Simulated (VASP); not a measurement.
BeCd4Te: single point with PBE

The system is BeCd4Te.

```
CELL_PARAMETERS angstrom
0.00000 4.15010 4.15010
4.15010 0.00000 4.15010
4.15010 4.15010 0.00000
ATOMIC_POSITIONS crystal
Be 0.00000 0.00000 0.00000
Cd 0.62633 0.12101 0.62633
Cd 0.62633 0.62633 0.12101
Cd 0.62633 0.62633 0.62633
Cd 0.12101 0.62633 0.62633
Te 0.25000 0.25000 0.25000
```

The cell was generated, and may not be a known phase.

```json
{"Program": "VASP 6.6.1", "Task": "single point", "Functional": "PBE", "Potentials or basis": "VASP PAW PBE potentials, release 64 (Be, Cd, Te)", "Cutoff": "600 eV", "k mesh": "4 × 4 × 4", "Occupations": "gaussian, width 0.2 eV", "Spin": "no spin polarisation", "Dipole correction": "no", "Further INCAR settings": "ALGO = Normal; EDIFF = 1e-06; NBANDS = 37"}
```

* Pressure: 0.0 GPa
* Largest force: 0.091 eV/Å
* Band gap on the k mesh: zero (bands 28 and 29 overlap by 1.63 eV)

Forces in eV/Å, atoms in the order of the input:
```
Be   0.000  0.000  0.000
Cd   0.053 -0.053  0.053
Cd   0.053  0.053 -0.053
Cd  -0.053 -0.053 -0.053
Cd  -0.053  0.053  0.053
Te   0.000  0.000  0.000
```

Levels at points of the mesh, in eV from the Fermi level:
```tsv
k point	band 24	band 25	band 26	band 27	band 28	band 29	band 30	band 31	band 32	band 33
(0.00, 0.00, 0.00)	-2.94	-2.94	-2.02	-0.70	-0.70	-0.70	-0.30	0.92	0.92	0.92
(0.50, 0.00, 0.00)	-3.21	-3.21	-2.40	-1.31	-1.31	-0.03	1.21	1.86	1.86	2.99
(0.50, 0.50, 0.00)	-4.13	-4.13	-3.10	0.17	0.81	0.81	0.86	3.02	3.02	3.48
```

It took 56 s on 1 thread of Intel Xeon 8481C, on a shared host, peak memory 0.33 GiB.

Caveat: spin-orbit coupling is left out, which moves the levels of the heavy elements.
